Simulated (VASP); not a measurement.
# AlN in VASP: a series of runs

The runs below take AlN through single point, with PBE+D3(BJ).

Everything below comes from runs of VASP 6.6.1. Logs are shortened: lines on timing, memory, paths and dates and some standing lists are left out, and cuts for length are marked.

## (1) The cell of the first run

The cell holds a slab with vacuum, 4 atoms: a = 3.121 Å, b = 3.121 Å, c = 17.500 Å, α = 90.00°, β = 90.00°, γ = 120.00°.

## (2) Single point, PBE+D3(BJ) (layers slid over each other)

Input file INCAR:

```
SYSTEM = AlN
ALGO = Normal ; DIPOL = 0.5 0.5 0.374
EDIFF = 1E-6 ; ENCUT = 520
GGA = PE ; GGA_COMPAT = .FALSE.
IDIPOL = 3 ; ISIF = 2
ISMEAR = 0 ; IVDW = 12
LASPH = .TRUE. ; LCHARG = .FALSE.
LDIPOL = .TRUE. ; LREAL = .FALSE.
LWAVE = .FALSE. ; NBANDS = 16
NELM = 120 ; NELMDL = -8
PREC = Accurate ; SIGMA = 0.05
```

Input file KPOINTS:

```
k-points
0
G
  9 9 1
  0 0 0
```

Input file POSCAR:

```
AlN
1.0
    3.1214342214      0.0000000000      0.0000000000
   -1.5607171107      2.7032413320      0.0000000000
    0.0000000000      0.0000000000     17.5000000000
Al N
2 2
Direct
    0.3333333333      0.6666666667      0.2571428571
    0.3333333333      1.0000000000      0.4914285714
    0.6666666667      0.3333333333      0.2571428571
    0.0000000000      1.3333333333      0.4914285714
```

Potentials or basis: VASP PAW PBE potentials, release 64 (Al, N).

Started as:

```bash
cat potpaw_PBE.64/Al/POTCAR potpaw_PBE.64/N/POTCAR > POTCAR
mpirun -np 1 vasp_std > vasp.out
```

OUTCAR:

```text
SYSTEM = AlN
   EDIFF = 1E-6
   ENCUT = 520
   GGA = PE
   ISIF = 2
   ISMEAR = 0
   IVDW = 12
   LASPH = .TRUE.
   LREAL = .FALSE.
   NELM = 120
   NELMDL = -8
   PREC = Accurate
 IVDW          = 12

 ion  position               nearest neighbor table
   1  0.333  0.667  0.257-   3 1.80   3 1.80   3 1.80
   2  0.333  0.000  0.491-   4 1.80   4 1.80   4 1.80
   3  0.667  0.333  0.257-   1 1.80   1 1.80   1 1.80
   4  0.000  0.333  0.491-   2 1.80   2 1.80   2 1.80

  LATTYP: Found a hexagonal cell.
 ALAT       =     3.1214342214
 C/A-ratio  =     5.6063971747

  Lattice vectors:

 A1 = (   3.1214342214,   0.0000000000,   0.0000000000)
 A2 = (  -1.5607171107,   2.7032413320,   0.0000000000)
 A3 = (   0.0000000000,   0.0000000000,  17.5000000000)

Analysis of symmetry for initial positions (statically):
=====================================================================
 Subroutine PRICEL returns:
 Original cell was already a primitive cell.

 Routine SETGRP: Setting up the symmetry group for a
 hexagonal supercell.

 Subroutine GETGRP returns: Found  2 space group operations
 (whereof  1 operations were pure point group operations)
 out of a pool of 24 trial point group operations.

The static configuration has the point symmetry C_1 .
 The point group associated with its full space group is S_2 .

Analysis of symmetry for dynamics (positions and initial velocities):
=====================================================================
 Subroutine PRICEL returns:
 Original cell was already a primitive cell.

 Routine SETGRP: Setting up the symmetry group for a
 hexagonal supercell.

 Subroutine GETGRP returns: Found  2 space group operations
 (whereof  1 operations were pure point group operations)
 out of a pool of 24 trial point group operations.

The dynamic configuration has the point symmetry C_1 .
 The point group associated with its full space group is S_2 .

 Subroutine INISYM returns: Found  2 space group operations
 (whereof  1 operations are pure point group operations),
 and found     1 'primitive' translations

----------------------------------------------------------------------------------------

                                     Primitive cell

  volume of cell :     147.6648

  direct lattice vectors                    reciprocal lattice vectors
     3.121434221  0.000000000  0.000000000     0.320365553  0.184963138  0.000000000
    -1.560717111  2.703241332  0.000000000     0.000000000  0.369926276  0.000000000
     0.000000000  0.000000000 17.500000000     0.000000000  0.000000000  0.057142857

  length of vectors
     3.121434221  3.121434221 17.500000000     0.369926276  0.369926276  0.057142857

  position of ions in fractional coordinates (direct lattice)
     0.333333333  0.666666667  0.257142857
     0.333333333  0.000000000  0.491428571
     0.666666667  0.333333333  0.257142857
     0.000000000  0.333333333  0.491428571

  ion indices of the primitive-cell ions
   primitive index   ion index
                 1           1
                 2           2
                 3           3
                 4           4

----------------------------------------------------------------------------------------

 KPOINTS: k-points

Automatic generation of k-mesh.
 Grid dimensions read from file:
 generate k-points for:    9    9    1

 Generating k-lattice:

  Cartesian coordinates                     Fractional coordinates (reciprocal lattice)
     0.035596173  0.020551460  0.000000000     0.111111111  0.000000000  0.000000000
     0.000000000  0.041102920  0.000000000     0.000000000  0.111111111  0.000000000
     0.000000000  0.000000000  0.057142857     0.000000000  0.000000000  1.000000000

  Length of vectors
     0.041102920  0.041102920  0.057142857

  Shift w.r.t. Gamma in fractional coordinates (k-lattice)
     0.000000000  0.000000000  0.000000000

 Subroutine IBZKPT returns following result:
 ===========================================

 Found     41 irreducible k-points:

 Following reciprocal coordinates:
            Coordinates               Weight
  0.000000  0.000000  0.000000      1.000000
  0.111111  0.000000  0.000000      2.000000
  0.000000  0.111111  0.000000      2.000000
 -0.111111  0.111111  0.000000      2.000000
  0.222222  0.000000  0.000000      2.000000
  0.000000  0.222222  0.000000      2.000000
[... 16 lines left out ...]
  0.333333  0.111111  0.000000      2.000000
 -0.111111  0.444444  0.000000      2.000000
 [... further k-points ...]
   k-points           NKPTS =     41   k-points in BZ     NKDIM =     41   number of bands    NBANDS=     16
   number of dos      NEDOS =    301   number of ions     NIONS =      4
   total plane-waves  NPLWV =  80640
   dimension x,y,z NGX =    24 NGY =   24 NGZ =  140
   dimension x,y,z NGXF=    48 NGYF=   48 NGZF=  280
   ions per type =               2   2
   NGX,Y,Z   is equivalent  to a cutoff of  12.78, 12.78, 13.30 a.u.
   NGXF,Y,Z  is equivalent  to a cutoff of  25.56, 25.56, 26.60 a.u.
 SYSTEM =  AlN
   PREC   = accura    normal or accurate (medium, high low for compatibility)
   ISTART =      0    job   : 0-new  1-cont  2-samecut
   ICHARG =      2    charge: 1-file 2-atom 10-const
   ISPIN  =      1    spin polarized calculation?
   LNONCOLLINEAR =      F non collinear calculations
   LSORBIT =      F    spin-orbit coupling
   LASPH  =      T    aspherical Exc in radial PAW
   ENCUT  =  520.0 eV  38.22 Ry    6.18 a.u.   5.80  5.80 32.54*2*pi/ulx,y,z
   NELM   =    120;   NELMIN=  2; NELMDL= -8     # of ELM steps
   EDIFF  = 0.1E-05   stopping-criterion for ELM
   LREAL  =      F    real-space projection
   EDIFFG = 0.1E-04   stopping-criterion for IOM
   NSW    =      0    number of steps for IOM
   IBRION =     -1    ionic relax: 0-MD 1-quasi-New 2-CG
   NFREE  =      0    steps in history (QN), initial steepest desc. (CG)
   ISIF   =      2    stress and relaxation
   ISYM   =      2    0-nonsym 1-usesym 2-fastsym
   POTIM  = 0.5000    time-step for ionic-motion
   TEBEG  =    0.0;   TEEND  =   0.0 temperature during run
   PSTRESS=    0.0 pullay stress
   NELECT =      16.0000    total number of electrons
   NUPDOWN=      -1.0000    fix difference up-down
   EMIN   =  10.00;   EMAX   =-10.00  energy-range for DOS
   EFERMI =   0.00;   METHOD = LEGACY
   ISMEAR =     0;   SIGMA  =   0.05  broadening in eV -4-tet -1-fermi 0-gaus
   EFERMI_NEDOS =   21; number of points for ismear=-14 and -15
   IALGO  =     38    algorithm
   IMIX   =      4    mixing-type and parameters
     AMIX     =   0.40;   BMIX     =  1.00
     AMIX_MAG =   1.60;   BMIX_MAG =  1.00
  volume/ion in A,a.u.               =      36.92       249.12
  Fermi-wavevector in a.u.,A,eV,Ry     =   0.780469  1.474873  8.287748  0.609132
  Thomas-Fermi vector in A             =   1.883787
   LORBIT       =      0    0 simple, 1 ext, 2 COOP (PROOUT), +10 PAW based schemes
   GGA     = PE    functional components
   LHFCALC =     F    Hartree Fock is set to
   AEXX    =    0.0000 exact exchange contribution
   IVDW    =    12    specifies the selected vdW correction
   LEPSILON=     F    determine dielectric tensor
   LRPA    =     F    only Hartree local field effects (RPA)
 non-spin polarized calculation
 Gauss-broadening in eV      SIGMA  =   0.05
  energy-cutoff  :      520.00
  volume of cell :      147.66
 maximum number of plane-waves:      4006
   NGX = 11   NGY = 11   NGZ = 65

 dipolmoment           0.000000      0.000000      0.000127 electrons x Angstroem

 number of electron      15.9999998 magnetization

 dipolmoment           0.000000      0.000000     -0.000002 electrons x Angstroem

 Free energy of the ion-electron system (eV)
  ---------------------------------------------------
  ext. energy  EPLUGINS =         0.00000000
  ---------------------------------------------------
  free energy    TOTEN  =       -27.75224312 eV

  energy without entropy =      -27.75224312  energy(sigma->0) =      -27.75224312

 E-fermi :  -1.8249     XC(G=0):  -4.3084

 val. band max:       -2.0333048984   @ k =   0.3333   0.3333   0.0000
 cond. band min:       0.4276812566   @ k =   0.0000   0.0000   0.0000
 fundamental gap:      2.4609861550
 Fermi energy:        -1.8248544349

 k-point     1 :       0.0000    0.0000    0.0000
  band No.  band energies     occupation
      1     -15.8218      2.00000
      2     -15.7764      2.00000
      3      -4.7227      2.00000
      4      -4.0339      2.00000
      5      -2.8153      2.00000
      6      -2.8132      2.00000
[... 8 lines left out ...]
     15       6.0596      0.00000
     16       8.1325      0.00000

 k-point     2 :       0.1111    0.0000    0.0000
  band No.  band energies     occupation
      1     -15.6889      2.00000
      2     -15.6454      2.00000
      3      -4.5475      2.00000
      4      -3.8871      2.00000
      5      -3.4661      2.00000
      6      -3.4247      2.00000
[... 8 lines left out ...]
     15       6.2034      0.00000
     16       8.2352      0.00000

 k-point     3 :       0.0000    0.1111    0.0000
  band No.  band energies     occupation
      1     -15.6890      2.00000
      2     -15.6453      2.00000
      3      -4.5476      2.00000
      4      -3.8854      2.00000
      5      -3.4736      2.00000
      6      -3.4210      2.00000
[... 8 lines left out ...]
     15       6.2044      0.00000
     16       8.2641      0.00000
[... 362 lines left out ...]
 k-point    23 :       0.3333    0.1111    0.0000
  band No.  band energies     occupation
      1     -14.5698      2.00000
      2     -14.5489      2.00000
      3      -6.4611      2.00000
      4      -6.4034      2.00000
      5      -3.8881      2.00000
      6      -3.8680      2.00000
[... 8 lines left out ...]
     15       6.7476      0.00000
     16       7.4806      0.00000

 k-point    24 :      -0.1111    0.4444    0.0000
  band No.  band energies     occupation
      1     -14.5721      2.00000
      2     -14.5463      2.00000
      3      -6.4752      2.00000
      4      -6.3896      2.00000
      5      -3.8870      2.00000
      6      -3.8691      2.00000
[... 8 lines left out ...]
     15       6.7612      0.00000
     16       7.6970      0.00000

 [... further k-points ...]

------------------------ aborting loop because EDIFF is reached ----------------------------------------

 vacuum level on the upper side and lower side of the slab       (xc-potential included)        -0.146        -0.149

 Edisp (eV)   -0.48520

 E8    (eV) :    -0.1936

  FORCE on cell =-STRESS in cart. coord.  units (eV):
  Direction    XX          YY          ZZ          XY          YZ          ZX
  --------------------------------------------------------------------------------------
  -------------------------------------------------------------------------------------
  Total      -0.08281    -0.17285    -0.42030    -0.03212     0.10454     0.07643
  in kB      -0.89850    -1.87546    -4.56030    -0.34851     1.13430     0.82928
  external pressure =       -2.44 kB  Pullay stress =        0.00 kB

 VOLUME and BASIS-vectors are now :
 -----------------------------------------------------------------------------
  energy-cutoff  :      520.00
  volume of cell :      147.66
      direct lattice vectors                 reciprocal lattice vectors
     3.121434221  0.000000000  0.000000000     0.320365553  0.184963138  0.000000000
    -1.560717111  2.703241332  0.000000000     0.000000000  0.369926276  0.000000000
     0.000000000  0.000000000 17.500000000     0.000000000  0.000000000  0.057142857

 POSITION                                       TOTAL-FORCE (eV/Angst)
 -----------------------------------------------------------------------------------
     -0.00000      1.80216      4.50000         0.002950     -0.015211      0.102738
      1.04048      0.00000      8.60000        -0.002950      0.015211     -0.102738
      1.56072      0.90108      4.50000        -0.021645     -0.010290     -0.008035
     -0.52024      0.90108      8.60000         0.021645      0.010290      0.008035
 -----------------------------------------------------------------------------------
    total drift:                               -0.000000      0.000000     -0.000051

  FREE ENERGIE OF THE ION-ELECTRON SYSTEM (eV)
  ---------------------------------------------------
  free  energy   TOTEN  =       -28.2374443016 eV

  energy  without entropy=      -28.2374443016  energy(sigma->0) =      -28.23744430

 vacuum level on the upper side and lower side of the slab         3.101         3.100
```

Wall time 2.8 min (1 thread of Intel Xeon 8259CL, shared host); peak memory 0.31 GiB.

Results:

```yaml
Free_energy: -28.2374 eV
Largest_force: 0.104 eV/Å
Band_gap_on_the_k_mesh: 2.46 eV (least direct gap 3.24 eV)
Dispersion_energy_per_atom: -0.121 eV
```

Forces on the atoms (eV/Å):
```
Al   0.003 -0.015  0.103
Al  -0.003  0.015 -0.103
N   -0.022 -0.010 -0.008
N    0.022  0.010  0.008
```

Caveat: the cell differs from its parent crystal (layers slid over each other).

## (3) Single point, PBE+D3(BJ) (layers slid over each other)

Input file INCAR:

```
PREC = Accurate ; ENCUT = 520
EDIFF = 1E-6 ; ISMEAR = 0
SIGMA = 0.05 ; LREAL = False
LASPH = True ; NELM = 120
ALGO = Normal ; ISIF = 2
LWAVE = False ; LCHARG = False
LDIPOL = True ; IDIPOL = 3
DIPOL = 0.5 0.5 0.374 ; GGA = PE
IVDW = 12 ; NBANDS = 16
GGA_COMPAT = False ; NELMDL = -8
```

Input file KPOINTS:

```
Automatic mesh
0
Gamma
  9 9 1
```

Input file POSCAR:

```
AlN
1.0
    3.1214342214      0.0000000000      0.0000000000
   -1.5607171107      2.7032413320      0.0000000000
    0.0000000000      0.0000000000     17.5000000000
Al N
2 2
Direct
    0.3333333333      0.6666666667      0.2571428571
    0.5000000000      1.3333333333      0.4914285714
    0.6666666667      0.3333333333      0.2571428571
    0.1666666667      1.6666666667      0.4914285714
```

Potentials or basis: VASP PAW PBE potentials, release 64 (Al, N).

Started as:

```bash
cat potpaw_PBE.64/Al/POTCAR potpaw_PBE.64/N/POTCAR > POTCAR
mpirun -np 1 vasp_std > vasp.out
```

Run time: 2.4 min. Hardware: 1 thread of Intel Xeon 8259CL, shared host; peak memory 0.31 GiB.

It converged, with:

```yaml
Free_energy: -28.2554 eV
Largest_force: 0.138 eV/Å
Band_gap_on_the_k_mesh: 2.52 eV (least direct gap 3.25 eV)
Dispersion_energy_per_atom: -0.121 eV
```

Forces on the atoms (eV/Å):
```
Al  -0.012  0.003  0.138
Al   0.012 -0.003 -0.138
N   -0.020 -0.004 -0.001
N    0.020  0.004  0.001
```

Levels at points of the mesh, in eV from the valence-band top:
```tsv
k point	band 5	band 6	band 7	band 8	band 9	band 10	band 11	band 12
(0.00, 0.00, 0.00)	-0.74	-0.74	-0.74	-0.73	2.52	3.72	4.97	5.88
```

Caveat: the cell differs from its parent crystal (layers slid over each other).

(Continued in part 2 of 2.)
